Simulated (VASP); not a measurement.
BaTe, 2 atoms in the cell. The structure is trigonal, space group R3m (No. 160). Conventional cell: a = 6.028 Å, b = 6.028 Å, c = 7.383 Å, α = 90.00°, β = 90.00°, γ = 120.00°. Within 4.8 Å of Ba (site symmetry 3m) lie 8 Te at 3.62 to 3.77 Å and 6 Ba at 4.26 Å. Te (site symmetry 3m) has 8 Ba at 3.62 to 3.77 Å and 6 Te at 4.26 Å within 4.8 Å.  This cell differs from its parent crystal: all Te atoms moved +0.075 Å, as atom 2 towards its neighbour atom 1 (Ba) at 3.691 Å.

- Program: VASP 6.6.1
- Task: single point
- Functional: PBEsol
- Potentials or basis: VASP PAW PBE potentials, release 64 (Ba_sv, Te)
- Cutoff: 520 eV
- k mesh: 6 × 6 × 6
- Occupations: gaussian, width 0.05 eV
- Spin: no spin polarisation
- Dipole correction: no
- Further INCAR settings: ALGO = Normal; EDIFF = 1e-06; NBANDS = 15

Potentials or basis: VASP PAW PBE potentials, release 64 (Ba_sv, Te).

Launch:

```console
$ cat potpaw_PBE.64/Ba_sv/POTCAR potpaw_PBE.64/Te/POTCAR > POTCAR
$ mpirun -np 1 vasp_std > vasp.out
```

Hardware: 1 thread of Intel(R) Xeon(R) Platinum 8375C CPU @ 2.90GHz (Ice Lake) (shared host).

How long does it take, and how much memory?

It took 24 s on 1 thread of Intel(R) Xeon(R) Platinum 8375C CPU @ 2.90GHz (Ice Lake), on a shared host, peak memory 0.2 GiB. Counts: scf iterations 12, k points 32.
